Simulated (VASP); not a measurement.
# ScNb (P1) in VASP: single point with PBE

Aim: the single point of ScNb with PBE.

Program: VASP 6.6.1. These are calculated values, not measurements. Logs are shortened: lines on timing, memory, paths and dates and some standing lists are left out, and cuts for length are marked.

### Step 1. The cell of the first run

The typed cell holds 2 atoms: a = 3.174 Å, b = 3.205 Å, c = 5.056 Å, α = 93.36°, β = 86.60°, γ = 121.38°.

### Step 2. Single point, PBE (atoms moved at random and the cell strained at random)

File INCAR:

```
SYSTEM = ScNb
PREC = Accurate ; ENCUT = 520
EDIFF = 1E-7 ; ISMEAR = 0
SIGMA = 0.1 ; LREAL = .FALSE.
LASPH = .TRUE. ; NELM = 80
ALGO = Fast ; ISIF = 2
LWAVE = .FALSE. ; LCHARG = .FALSE.
GGA = PE ; NBANDS = 19
```

File KPOINTS:

```
Automatic mesh
0
G
  14 14 8
  0 0 0
```

File POSCAR:

```
ScNb
1.0
    3.1720222205     -0.0467817330      0.0919693308
   -1.6265252794      2.7598229872     -0.0915166445
    0.1521658200     -0.0869881271      5.0525646092
Sc Nb
1 1
Direct
   -0.0326164709     -0.0099362472      0.0090749683
    0.3659498009      0.6766029172      0.4909250317
```

Potentials or basis: VASP PAW PBE potentials, release 64 (Sc_sv, Nb_sv).

The run is started by

```bash
cat potpaw_PBE.64/Sc_sv/POTCAR potpaw_PBE.64/Nb_sv/POTCAR > POTCAR
mpirun -np 1 vasp_std > vasp.out
```

OUTCAR:

```text
SYSTEM = ScNb
   PREC = Accurate
   ENCUT = 520
   EDIFF = 1E-7
   ISMEAR = 0
   LREAL = .FALSE.
   LASPH = .TRUE.
   NELM = 80
   ISIF = 2
   GGA = PE

 ion  position               nearest neighbor table
   1  0.967  0.990  0.009-   2 2.89   2 3.04   2 3.13   2 3.18
   2  0.366  0.677  0.491-   1 2.89   1 3.04   1 3.13   1 3.18

  LATTYP: Found a triclinic cell.
 ALAT       =     3.1737000261
 B/A-ratio  =     0.9838243935
 C/A-ratio  =     1.5929684058
 COS(alpha) =     0.0000922787
 COS(beta)  =     0.0592973247
 COS(gamma) =     0.4819110896

  Lattice vectors:

 A1 = (   3.1720222205,  -0.0467817330,   0.0919693308)
 A2 = (   1.5454969411,   2.7130412542,   0.0004526863)
 A3 = (   0.1521658200,  -0.0869881271,   5.0525646092)

Analysis of symmetry for initial positions (statically):
=====================================================================
 Subroutine PRICEL returns:
 Original cell was already a primitive cell.

 Routine SETGRP: Setting up the symmetry group for a
 triclinic supercell.

 Subroutine GETGRP returns: Found  1 space group operations
 (whereof  1 operations were pure point group operations)
 out of a pool of  2 trial point group operations.

The static configuration has the point symmetry C_1 .

Analysis of symmetry for dynamics (positions and initial velocities):
=====================================================================
 Subroutine PRICEL returns:
 Original cell was already a primitive cell.

 Routine SETGRP: Setting up the symmetry group for a
 triclinic supercell.

 Subroutine GETGRP returns: Found  1 space group operations
 (whereof  1 operations were pure point group operations)
 out of a pool of  2 trial point group operations.

The dynamic configuration has the point symmetry C_1 .

 Subroutine INISYM returns: Found  1 space group operations
 (whereof  1 operations are pure point group operations),
 and found     1 'primitive' translations

----------------------------------------------------------------------------------------

                                     Primitive cell

  volume of cell :      43.7966

  direct lattice vectors                    reciprocal lattice vectors
     3.172022221 -0.046781733  0.091969331     0.318203363  0.187325037 -0.006358082
    -1.626525279  2.759822987 -0.091516644     0.005214275  0.365618685  0.006137685
     0.152165820 -0.086988127  5.052564609    -0.005697653  0.003212633  0.198146194

  length of vectors
     3.173700026  3.204774985  5.055603871     0.369302688  0.365707373  0.198254126

  position of ions in fractional coordinates (direct lattice)
     0.967383529  0.990063753  0.009074968
     0.365949801  0.676602917  0.490925032

  ion indices of the primitive-cell ions
   primitive index   ion index
                 1           1
                 2           2

----------------------------------------------------------------------------------------

 KPOINTS: Automatic mesh

Automatic generation of k-mesh.
 Grid dimensions read from file:
 generate k-points for:   14   14    8

 Generating k-lattice:

  Cartesian coordinates                     Fractional coordinates (reciprocal lattice)
     0.022728812  0.013380360 -0.000454149     0.071428571  0.000000000  0.000000000
     0.000372448  0.026115620  0.000438406     0.000000000  0.071428571  0.000000000
    -0.000712207  0.000401579  0.024768274     0.000000000 -0.000000000  0.125000000

  Length of vectors
     0.026378763  0.026121955  0.024781766

  Shift w.r.t. Gamma in fractional coordinates (k-lattice)
     0.000000000  0.000000000  0.000000000

 Subroutine IBZKPT returns following result:
 ===========================================

 Found    788 irreducible k-points:

 Following reciprocal coordinates:
            Coordinates               Weight
  0.000000  0.000000  0.000000      1.000000
  0.071429 -0.000000  0.000000      2.000000
  0.142857 -0.000000  0.000000      2.000000
  0.214286 -0.000000  0.000000      2.000000
  0.285714 -0.000000  0.000000      2.000000
  0.357143 -0.000000  0.000000      2.000000
[... 16 lines left out ...]
  0.000000  0.142857 -0.000000      2.000000
  0.071429  0.142857 -0.000000      2.000000
 [... further k-points ...]
   k-points           NKPTS =    788   k-points in BZ     NKDIM =    788   number of bands    NBANDS=     19
   number of dos      NEDOS =    301   number of ions     NIONS =      2
   total plane-waves  NPLWV =  23040
   dimension x,y,z NGX =    24 NGY =   24 NGZ =   40
   dimension x,y,z NGXF=    48 NGYF=   48 NGZF=   80
   ions per type =               1   1
   NGX,Y,Z   is equivalent  to a cutoff of  12.57, 12.45, 13.15 a.u.
   NGXF,Y,Z  is equivalent  to a cutoff of  25.14, 24.90, 26.31 a.u.
 SYSTEM =  ScNb
   PREC   = accura    normal or accurate (medium, high low for compatibility)
   ISTART =      0    job   : 0-new  1-cont  2-samecut
   ICHARG =      2    charge: 1-file 2-atom 10-const
   ISPIN  =      1    spin polarized calculation?
   LNONCOLLINEAR =      F non collinear calculations
   LSORBIT =      F    spin-orbit coupling
   LASPH  =      T    aspherical Exc in radial PAW
   ENCUT  =  520.0 eV  38.22 Ry    6.18 a.u.   5.90  5.96  9.40*2*pi/ulx,y,z
   NELM   =     80;   NELMIN=  2; NELMDL= -5     # of ELM steps
   EDIFF  = 0.1E-06   stopping-criterion for ELM
   LREAL  =      F    real-space projection
   EDIFFG = 0.1E-05   stopping-criterion for IOM
   NSW    =      0    number of steps for IOM
   IBRION =     -1    ionic relax: 0-MD 1-quasi-New 2-CG
   NFREE  =      0    steps in history (QN), initial steepest desc. (CG)
   ISIF   =      2    stress and relaxation
   ISYM   =      2    0-nonsym 1-usesym 2-fastsym
   POTIM  = 0.5000    time-step for ionic-motion
   TEBEG  =    0.0;   TEEND  =   0.0 temperature during run
   PSTRESS=    0.0 pullay stress
   NELECT =      24.0000    total number of electrons
   NUPDOWN=      -1.0000    fix difference up-down
   EMIN   =  10.00;   EMAX   =-10.00  energy-range for DOS
   EFERMI =   0.00;   METHOD = LEGACY
   ISMEAR =     0;   SIGMA  =   0.10  broadening in eV -4-tet -1-fermi 0-gaus
   EFERMI_NEDOS =   21; number of points for ismear=-14 and -15
   IALGO  =     68    algorithm
   IMIX   =      4    mixing-type and parameters
     AMIX     =   0.40;   BMIX     =  1.00
     AMIX_MAG =   1.60;   BMIX_MAG =  1.00
  volume/ion in A,a.u.               =      21.90       147.78
  Fermi-wavevector in a.u.,A,eV,Ry     =   1.339672  2.531613 24.418661  1.794721
  Thomas-Fermi vector in A             =   2.468045
   LORBIT       =      0    0 simple, 1 ext, 2 COOP (PROOUT), +10 PAW based schemes
   GGA     = PE    functional components
   LHFCALC =     F    Hartree Fock is set to
   AEXX    =    0.0000 exact exchange contribution
   IVDW    =     0    specifies the selected vdW correction
   LEPSILON=     F    determine dielectric tensor
   LRPA    =     F    only Hartree local field effects (RPA)
 non-spin polarized calculation
 RMM-DIIS sequential band-by-band and
 Gauss-broadening in eV      SIGMA  =   0.10
  energy-cutoff  :      520.00
  volume of cell :       43.80
 maximum number of plane-waves:      1195
   NGX = 11   NGY = 11   NGZ = 19

 number of electron      23.9999999 magnetization

 Free energy of the ion-electron system (eV)
  ---------------------------------------------------
  ext. energy  EPLUGINS =         0.00000000
  ---------------------------------------------------
  free energy    TOTEN  =       -15.94217515 eV

  energy without entropy =      -15.93020545  energy(sigma->0) =      -15.93619030

 E-fermi :   6.6315     XC(G=0): -10.9360

 val. band max:        6.6309167406   @ k =  -0.2857  -0.2143   0.2500
 cond. band min:       6.6328177980   @ k =   0.2857   0.2143   0.0000
 fundamental gap:      0.0019010574
 Fermi energy:         6.6314515633

 k-point     1 :       0.0000    0.0000    0.0000
  band No.  band energies     occupation
      1     -48.1656      2.00000
      2     -42.5293      2.00000
      3     -24.2963      2.00000
      4     -23.8998      2.00000
      5     -23.8706      2.00000
      6     -21.1261      2.00000
[... 11 lines left out ...]
     18       8.9051      0.00000
     19      10.1249      0.00000

 k-point     2 :       0.0714   -0.0000    0.0000
  band No.  band energies     occupation
      1     -48.1623      2.00000
      2     -42.5263      2.00000
      3     -24.2908      2.00000
      4     -23.9106      2.00000
      5     -23.8936      2.00000
      6     -21.1252      2.00000
[... 11 lines left out ...]
     18       8.8799      0.00000
     19      10.2221      0.00000

 k-point     3 :       0.1429   -0.0000    0.0000
  band No.  band energies     occupation
      1     -48.1533      2.00000
      2     -42.5177      2.00000
      3     -24.2753      2.00000
      4     -23.9772      2.00000
      5     -23.9215      2.00000
      6     -21.1228      2.00000
[... 11 lines left out ...]
     18       8.8909      0.00000
     19      10.4143      0.00000

 k-point     4 :       0.2143   -0.0000    0.0000
  band No.  band energies     occupation
      1     -48.1401      2.00000
      2     -42.5053      2.00000
      3     -24.2530      2.00000
      4     -24.0840      2.00000
      5     -23.9492      2.00000
      6     -21.1256      2.00000
[... 11 lines left out ...]
     18       9.2630      0.00000
     19      10.5935      0.00000

 k-point     5 :       0.2857   -0.0000    0.0000
  band No.  band energies     occupation
      1     -48.1255      2.00000
      2     -42.4915      2.00000
      3     -24.2312      2.00000
      4     -24.1985      2.00000
      5     -23.9792      2.00000
      6     -21.2188      2.00000
[... 11 lines left out ...]
     18       9.7974      0.00000
     19      10.7257      0.00000

 k-point     6 :       0.3571   -0.0000    0.0000
  band No.  band energies     occupation
      1     -48.1123      2.00000
      2     -42.4790      2.00000
      3     -24.3082      2.00000
      4     -24.2033      2.00000
      5     -24.0060      2.00000
      6     -21.3032      2.00000
[... 11 lines left out ...]
     18      10.3765      0.00000
     19      10.8126      0.00000

 k-point     7 :       0.4286   -0.0000    0.0000
  band No.  band energies     occupation
      1     -48.1031      2.00000
      2     -42.4704      2.00000
      3     -24.3793      2.00000
      4     -24.1880      2.00000
      5     -24.0244      2.00000
      6     -21.3610      2.00000
[... 11 lines left out ...]
     18      10.8593      0.00000
     19      11.0444      0.00000

 k-point     8 :       0.5000   -0.0000    0.0000
  band No.  band energies     occupation
      1     -48.0998      2.00000
      2     -42.4673      2.00000
      3     -24.4045      2.00000
      4     -24.1824      2.00000
      5     -24.0309      2.00000
      6     -21.3815      2.00000
[... 256 lines left out ...]
 k-point    20 :      -0.2143    0.0714   -0.0000
  band No.  band energies     occupation
      1     -48.1461      2.00000
      2     -42.5109      2.00000
      3     -24.2630      2.00000
      4     -24.0407      2.00000
      5     -23.9340      2.00000
      6     -21.1205      2.00000
[... 11 lines left out ...]
     18       9.2561      0.00000
     19      10.5704      0.00000

 k-point    21 :      -0.1429    0.0714   -0.0000
  band No.  band energies     occupation
      1     -48.1570      2.00000
      2     -42.5212      2.00000
      3     -24.2816      2.00000
      4     -23.9633      2.00000
      5     -23.8985      2.00000
      6     -21.1234      2.00000
[... 11 lines left out ...]
     18       9.0232      0.00000
     19      10.4642      0.00000

 k-point    22 :      -0.0714    0.0714   -0.0000
  band No.  band energies     occupation
      1     -48.1628      2.00000
      2     -42.5267      2.00000
      3     -24.2917      2.00000
      4     -23.9239      2.00000
      5     -23.8762      2.00000
      6     -21.1250      2.00000
[... 11 lines left out ...]
     18       8.9715      0.00000
     19      10.4215      0.00000

 k-point    23 :       0.0000    0.1429   -0.0000
  band No.  band energies     occupation
      1     -48.1539      2.00000
      2     -42.5183      2.00000
      3     -24.2771      2.00000
      4     -23.9819      2.00000
      5     -23.9113      2.00000
      6     -21.1216      2.00000
[... 11 lines left out ...]
     18       9.0669      0.00000
     19      10.5245      0.00000

 k-point    24 :       0.0714    0.1429   -0.0000
  band No.  band energies     occupation
      1     -48.1452      2.00000
      2     -42.5101      2.00000
      3     -24.2624      2.00000
      4     -24.0488      2.00000
      5     -23.9328      2.00000
      6     -21.1199      2.00000
[... 11 lines left out ...]
     18       9.2673      0.00000
     19      10.4423      0.00000

 [... further k-points ...]
[... 5 lines left out ...]
  --------------------------------------------------------------------------------------
  -------------------------------------------------------------------------------------
  Total       -1.7621925     -1.9017381     -0.7353490      0.6221752      0.0723469     -0.5437457
  in kB      -64.4649451    -69.5698350    -26.9007107     22.7605606      2.6466100    -19.8914340
  external PRESSURE =     -53.6451636 kB  Pullay stress =       0.0000000 kB

 VOLUME and BASIS-vectors are now :
 -----------------------------------------------------------------------------
  energy-cutoff  :      520.00
  volume of cell :       43.80
      direct lattice vectors                 reciprocal lattice vectors
     3.172022221 -0.046781733  0.091969331     0.318203363  0.187325037 -0.006358082
    -1.626525279  2.759822987 -0.091516644     0.005214275  0.365618685  0.006137685
     0.152165820 -0.086988127  5.052564609    -0.005697653  0.003212633  0.198146194

 POSITION                                       TOTAL-FORCE (eV/Angst)
 -----------------------------------------------------------------------------------
      1.45958      2.68636      0.04421         0.221764      0.069587     -0.362347
      0.13499      1.80748      2.45217        -0.221764     -0.069587      0.362347
 -----------------------------------------------------------------------------------
    total drift:                               -0.000034      0.000121      0.000345

  FREE ENERGIE OF THE ION-ELECTRON SYSTEM (eV)
  ---------------------------------------------------
  free  energy   TOTEN  =       -15.9421751458 eV

  energy  without entropy=      -15.9302054467  energy(sigma->0) =      -15.93619030
```

Run time: 20 min. Hardware: 1 thread of Intel Xeon Platinum 8488C (Sapphire Rapids), shared host; peak memory 0.72 GiB.

What came out:

```yaml
Free_energy: -15.9422 eV
Pressure: -5.4 GPa
Largest_force: 0.430 eV/Å
Band_gap_on_the_k_mesh: zero (bands 12 and 13 overlap by 1.11 eV)
```

Forces in eV/Å, atoms in the order of the input:
```
Sc   0.222  0.070 -0.362
Nb  -0.222 -0.070  0.362
```

Levels at points of the mesh, in eV from the Fermi level:
| k point | band 8 | band 9 | band 10 | band 11 | band 12 | band 13 | band 14 | band 15 | band 16 | band 17 |
| --- | --- | --- | --- | --- | --- | --- | --- | --- | --- | --- |
| (0.00, 0.00, 0.00) | -27.58 | -5.51 | -2.62 | 0.34 | 0.72 | 0.88 | 1.29 | 1.73 | 1.78 | 2.22 |
| (0.50, 0.00, 0.00) | -27.70 | -2.47 | -1.66 | -1.51 | -0.33 | 0.48 | 0.70 | 1.71 | 3.92 | 4.22 |
| (0.00, 0.50, 0.00) | -27.69 | -2.55 | -1.89 | -1.68 | -0.27 | 0.54 | 1.25 | 1.75 | 3.93 | 4.17 |
| (0.50, 0.50, 0.00) | -27.66 | -2.61 | -1.95 | -1.79 | -0.32 | 0.75 | 1.08 | 1.87 | 3.92 | 4.30 |
| (0.00, 0.00, 0.50) | -27.58 | -4.09 | -3.58 | -0.51 | 0.13 | 0.68 | 1.02 | 1.14 | 1.56 | 3.00 |
| (0.50, 0.00, 0.50) | -27.71 | -2.58 | -2.50 | -0.92 | -0.08 | 1.41 | 1.51 | 1.84 | 2.63 | 4.01 |
| (0.00, 0.50, 0.50) | -27.69 | -2.53 | -2.42 | -0.93 | -0.32 | 1.29 | 1.51 | 1.93 | 2.74 | 3.97 |
| (0.50, 0.50, 0.50) | -27.67 | -2.52 | -2.43 | -1.00 | -0.27 | 1.02 | 1.51 | 1.96 | 2.85 | 4.08 |

Caveat: the cell differs from its parent crystal (atoms moved at random and the cell strained at random); the cell stands under tension.
